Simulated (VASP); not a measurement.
# TiN (Fm-3m) in VASP: single point with PBE

Aim: the single point of TiN with PBE.

All numbers are computed with VASP 6.6.1; they aren't measurements. Logs are shortened: lines on timing, memory, paths and dates and some standing lists are left out, and cuts for length are marked.

### 1 The cell of the first run

Symmetry: Fm-3m, No. 225, cubic system. The conventional cell has a = 4.247 Å, b = 4.247 Å, c = 4.247 Å, α = 90.00°, β = 90.00°, γ = 90.00°. Within 2.8 Å of Ti (site symmetry m-3m) lie 6 N at 2.12 Å. Within 2.8 Å of N (site symmetry m-3m) lie 6 Ti at 2.12 Å.

### 2 Single point, PBE

Input file INCAR:

```
PREC = Accurate
ENCUT = 600
EDIFF = 1E-6
ISMEAR = 1
SIGMA = 0.1
LREAL = F
LASPH = T
NELM = 120
ALGO = Normal
ISIF = 2
LWAVE = F
LCHARG = F
GGA = PE
NBANDS = 16
GGA_COMPAT = F
```

Input file KPOINTS:

```
Automatic mesh
0
Gamma
  16 16 16
```

Input file POSCAR:

```
TiN
1.0
    0.0000000000      2.1232936706      2.1232936706
    2.1232936706      0.0000000000      2.1232936706
    2.1232936706      2.1232936706      0.0000000000
Ti N
1 1
Direct
    0.0000000000      0.0000000000      0.0000000000
    0.5000000000      0.5000000000      0.5000000000
```

Potentials or basis: VASP PAW PBE potentials, release 64 (Ti_sv, N).

Launch:

```bash
$ cat potpaw_PBE.64/Ti_sv/POTCAR potpaw_PBE.64/N/POTCAR > POTCAR
$ mpirun -np 1 vasp_std > vasp.out
```

OUTCAR:

```text
PREC = Accurate
   ENCUT = 600
   EDIFF = 1E-6
   ISMEAR = 1
   LREAL = F
   LASPH = T
   NELM = 120
   ISIF = 2
   GGA = PE

 ion  position               nearest neighbor table
   1  0.000  0.000  0.000-   2 2.12   2 2.12   2 2.12   2 2.12   2 2.12   2 2.12
   2  0.500  0.500  0.500-   1 2.12   1 2.12   1 2.12   1 2.12   1 2.12   1 2.12

  LATTYP: Found a face centered cubic cell.
 ALAT       =     4.2465873412

  Lattice vectors:

 A1 = (   0.0000000000,   2.1232936706,   2.1232936706)
 A2 = (   2.1232936706,   0.0000000000,   2.1232936706)
 A3 = (   2.1232936706,   2.1232936706,   0.0000000000)

Analysis of symmetry for initial positions (statically):
=====================================================================
 Subroutine PRICEL returns:
 Original cell was already a primitive cell.

 Routine SETGRP: Setting up the symmetry group for a
 face centered cubic supercell.

 Subroutine GETGRP returns: Found 48 space group operations
 (whereof 48 operations were pure point group operations)
 out of a pool of 48 trial point group operations.

The static configuration has the point symmetry O_h .

Analysis of symmetry for dynamics (positions and initial velocities):
=====================================================================
 Subroutine PRICEL returns:
 Original cell was already a primitive cell.

 Routine SETGRP: Setting up the symmetry group for a
 face centered cubic supercell.

 Subroutine GETGRP returns: Found 48 space group operations
 (whereof 48 operations were pure point group operations)
 out of a pool of 48 trial point group operations.

The dynamic configuration has the point symmetry O_h .

 Subroutine INISYM returns: Found 48 space group operations
 (whereof 48 operations are pure point group operations),
 and found     1 'primitive' translations

----------------------------------------------------------------------------------------

                                     Primitive cell

  volume of cell :      19.1452

  direct lattice vectors                    reciprocal lattice vectors
     0.000000000  2.123293671  2.123293671    -0.235483206  0.235483206  0.235483206
     2.123293671  0.000000000  2.123293671     0.235483206 -0.235483206  0.235483206
     2.123293671  2.123293671  0.000000000     0.235483206  0.235483206 -0.235483206

  length of vectors
     3.002790706  3.002790706  3.002790706     0.407868876  0.407868876  0.407868876

  position of ions in fractional coordinates (direct lattice)
     0.000000000  0.000000000  0.000000000
     0.500000000  0.500000000  0.500000000

  ion indices of the primitive-cell ions
   primitive index   ion index
                 1           1
                 2           2

----------------------------------------------------------------------------------------

 KPOINTS: Automatic mesh

Automatic generation of k-mesh.
 Grid dimensions read from file:
 generate k-points for:   16   16   16

 Generating k-lattice:

  Cartesian coordinates                     Fractional coordinates (reciprocal lattice)
    -0.014717700  0.014717700  0.014717700     0.062500000  0.000000000  0.000000000
     0.014717700 -0.014717700  0.014717700     0.000000000  0.062500000  0.000000000
     0.014717700  0.014717700 -0.014717700     0.000000000  0.000000000  0.062500000

  Length of vectors
     0.025491805  0.025491805  0.025491805

  Shift w.r.t. Gamma in fractional coordinates (k-lattice)
     0.000000000  0.000000000  0.000000000

 Subroutine IBZKPT returns following result:
 ===========================================

 Found    145 irreducible k-points:

 Following reciprocal coordinates:
            Coordinates               Weight
  0.000000  0.000000  0.000000      1.000000
  0.062500  0.000000  0.000000      8.000000
  0.125000  0.000000  0.000000      8.000000
  0.187500  0.000000  0.000000      8.000000
  0.250000  0.000000  0.000000      8.000000
  0.312500  0.000000  0.000000      8.000000
[... 16 lines left out ...]
 -0.125000  0.062500  0.000000     24.000000
 -0.062500  0.062500  0.000000     12.000000
 [... further k-points ...]
   k-points           NKPTS =    145   k-points in BZ     NKDIM =    145   number of bands    NBANDS=     16
   number of dos      NEDOS =    301   number of ions     NIONS =      2
   total plane-waves  NPLWV =  13824
   dimension x,y,z NGX =    24 NGY =   24 NGZ =   24
   dimension x,y,z NGXF=    48 NGYF=   48 NGZF=   48
   ions per type =               1   1
   NGX,Y,Z   is equivalent  to a cutoff of  13.29, 13.29, 13.29 a.u.
   NGXF,Y,Z  is equivalent  to a cutoff of  26.57, 26.57, 26.57 a.u.
 SYSTEM =  unknown system
   PREC   = accura    normal or accurate (medium, high low for compatibility)
   ISTART =      0    job   : 0-new  1-cont  2-samecut
   ICHARG =      2    charge: 1-file 2-atom 10-const
   ISPIN  =      1    spin polarized calculation?
   LNONCOLLINEAR =      F non collinear calculations
   LSORBIT =      F    spin-orbit coupling
   LASPH  =      T    aspherical Exc in radial PAW
   ENCUT  =  600.0 eV  44.10 Ry    6.64 a.u.   6.00  6.00  6.00*2*pi/ulx,y,z
   NELM   =    120;   NELMIN=  2; NELMDL= -5     # of ELM steps
   EDIFF  = 0.1E-05   stopping-criterion for ELM
   LREAL  =      F    real-space projection
   EDIFFG = 0.1E-04   stopping-criterion for IOM
   NSW    =      0    number of steps for IOM
   IBRION =     -1    ionic relax: 0-MD 1-quasi-New 2-CG
   NFREE  =      0    steps in history (QN), initial steepest desc. (CG)
   ISIF   =      2    stress and relaxation
   ISYM   =      2    0-nonsym 1-usesym 2-fastsym
   POTIM  = 0.5000    time-step for ionic-motion
   TEBEG  =    0.0;   TEEND  =   0.0 temperature during run
   PSTRESS=    0.0 pullay stress
   NELECT =      17.0000    total number of electrons
   NUPDOWN=      -1.0000    fix difference up-down
   EMIN   =  10.00;   EMAX   =-10.00  energy-range for DOS
   EFERMI =   0.00;   METHOD = LEGACY
   ISMEAR =     1;   SIGMA  =   0.10  broadening in eV -4-tet -1-fermi 0-gaus
   EFERMI_NEDOS =   21; number of points for ismear=-14 and -15
   IALGO  =     38    algorithm
   IMIX   =      4    mixing-type and parameters
     AMIX     =   0.40;   BMIX     =  1.00
     AMIX_MAG =   1.60;   BMIX_MAG =  1.00
  volume/ion in A,a.u.               =       9.57        64.60
  Fermi-wavevector in a.u.,A,eV,Ry     =   1.573516  2.973513 33.687366  2.475952
  Thomas-Fermi vector in A             =   2.674788
   LORBIT       =      0    0 simple, 1 ext, 2 COOP (PROOUT), +10 PAW based schemes
   GGA     = PE    functional components
   LHFCALC =     F    Hartree Fock is set to
   AEXX    =    0.0000 exact exchange contribution
   IVDW    =     0    specifies the selected vdW correction
   LEPSILON=     F    determine dielectric tensor
   LRPA    =     F    only Hartree local field effects (RPA)
 non-spin polarized calculation
 Methfessel and Paxton  Order N= 1 SIGMA  =   0.10
  energy-cutoff  :      600.00
  volume of cell :       19.15
 maximum number of plane-waves:       652
   NGX = 11   NGY = 11   NGZ = 11

 number of electron      17.0000002 magnetization

 Free energy of the ion-electron system (eV)
  ---------------------------------------------------
  ext. energy  EPLUGINS =         0.00000000
  ---------------------------------------------------
  free energy    TOTEN  =       -19.63792028 eV

  energy without entropy =      -19.63658016  energy(sigma->0) =      -19.63747357

 E-fermi :  11.4138     XC(G=0): -13.0011

 val. band max:       11.4108701607   @ k =   0.4375   0.1875   0.0625
 cond. band min:      11.4143450651   @ k =   0.3750   0.1250   0.0000
 fundamental gap:      0.0034749044
 Fermi energy:        11.4138126156

 k-point     1 :       0.0000    0.0000    0.0000
  band No.  band energies     occupation
      1     -46.4750      2.00000
      2     -22.4574      2.00000
      3     -22.4574      2.00000
      4     -22.4574      2.00000
      5      -5.6788      2.00000
      6       9.3629      2.00000
[... 8 lines left out ...]
     15      24.5653      0.00000
     16      31.0975      0.00000

 k-point     2 :       0.0625    0.0000    0.0000
  band No.  band energies     occupation
      1     -46.4714      2.00000
      2     -22.4828      2.00000
      3     -22.4596      2.00000
      4     -22.4596      2.00000
      5      -5.6031      2.00000
      6       8.9165      2.00000
[... 8 lines left out ...]
     15      24.6222      0.00000
     16      30.9950      0.00000

 k-point     3 :       0.1250    0.0000    0.0000
  band No.  band energies     occupation
      1     -46.4612      2.00000
      2     -22.5545      2.00000
      3     -22.4656      2.00000
      4     -22.4656      2.00000
      5      -5.3832      2.00000
      6       7.9952      2.00000
[... 8 lines left out ...]
     15      24.6820      0.00000
     16      30.6314      0.00000

 k-point     4 :       0.1875    0.0000    0.0000
  band No.  band energies     occupation
      1     -46.4458      2.00000
      2     -22.6603      2.00000
      3     -22.4746      2.00000
      4     -22.4746      2.00000
      5      -5.0405      2.00000
      6       6.9341      2.00000
[... 8 lines left out ...]
     15      24.5445      0.00000
     16      29.9130      0.00000
[... 324 lines left out ...]
 k-point    22 :      -0.1875    0.0625    0.0000
  band No.  band energies     occupation
      1     -46.4374      2.00000
      2     -22.7044      2.00000
      3     -22.5020      2.00000
      4     -22.4698      2.00000
      5      -4.8587      2.00000
      6       6.4343      2.00000
[... 8 lines left out ...]
     15      24.4666      0.00000
     16      28.7841      0.00000

 k-point    23 :      -0.1250    0.0625    0.0000
  band No.  band energies     occupation
      1     -46.4537      2.00000
      2     -22.5963      2.00000
      3     -22.4879      2.00000
      4     -22.4621      2.00000
      5      -5.2240      2.00000
      6       7.4086      2.00000
[... 8 lines left out ...]
     15      24.6859      0.00000
     16      29.6267      0.00000

 k-point    24 :      -0.0625    0.0625    0.0000
  band No.  band energies     occupation
      1     -46.4656      2.00000
      2     -22.5180      2.00000
      3     -22.4730      2.00000
      4     -22.4585      2.00000
      5      -5.4806      2.00000
      6       8.2961      2.00000
[... 8 lines left out ...]
     15      24.6878      0.00000
     16      30.3866      0.00000

 [... further k-points ...]

------------------------ aborting loop because EDIFF is reached ----------------------------------------

  FORCE on cell =-STRESS in cart. coord.  units (eV):
  Direction    XX          YY          ZZ          XY          YZ          ZX
  --------------------------------------------------------------------------------------
  -------------------------------------------------------------------------------------
  Total        0.0450147      0.0450147      0.0450147      0.0000000      0.0000000     -0.0000000
  in kB        3.7670756      3.7670756      3.7670756      0.0000000      0.0000000     -0.0000000
  external PRESSURE =       3.7670756 kB  Pullay stress =       0.0000000 kB

 VOLUME and BASIS-vectors are now :
 -----------------------------------------------------------------------------
  energy-cutoff  :      600.00
  volume of cell :       19.15
      direct lattice vectors                 reciprocal lattice vectors
     0.000000000  2.123293671  2.123293671    -0.235483206  0.235483206  0.235483206
     2.123293671  0.000000000  2.123293671     0.235483206 -0.235483206  0.235483206
     2.123293671  2.123293671  0.000000000     0.235483206  0.235483206 -0.235483206

 POSITION                                       TOTAL-FORCE (eV/Angst)
 -----------------------------------------------------------------------------------
      0.00000      0.00000      0.00000        -0.000000     -0.000000     -0.000000
      2.12329      2.12329      2.12329         0.000000      0.000000      0.000000
 -----------------------------------------------------------------------------------
    total drift:                                0.000000     -0.000000     -0.000000

  FREE ENERGIE OF THE ION-ELECTRON SYSTEM (eV)
  ---------------------------------------------------
  free  energy   TOTEN  =       -19.6379202839 eV

  energy  without entropy=      -19.6365801566  energy(sigma->0) =      -19.63747357
```

Run time: 38 s. Hardware: 1 thread of Intel Xeon 8481C, shared host; peak memory 0.18 GiB.

Results:

```yaml
Free_energy: -19.6379 eV
Pressure: 0.4 GPa
Band_gap_on_the_k_mesh: zero (an odd number of electrons rules out a gap without spin polarisation)
```

Caveat: an odd number of electrons without spin polarisation forces a metal; a magnetic or distorted state may lie lower.
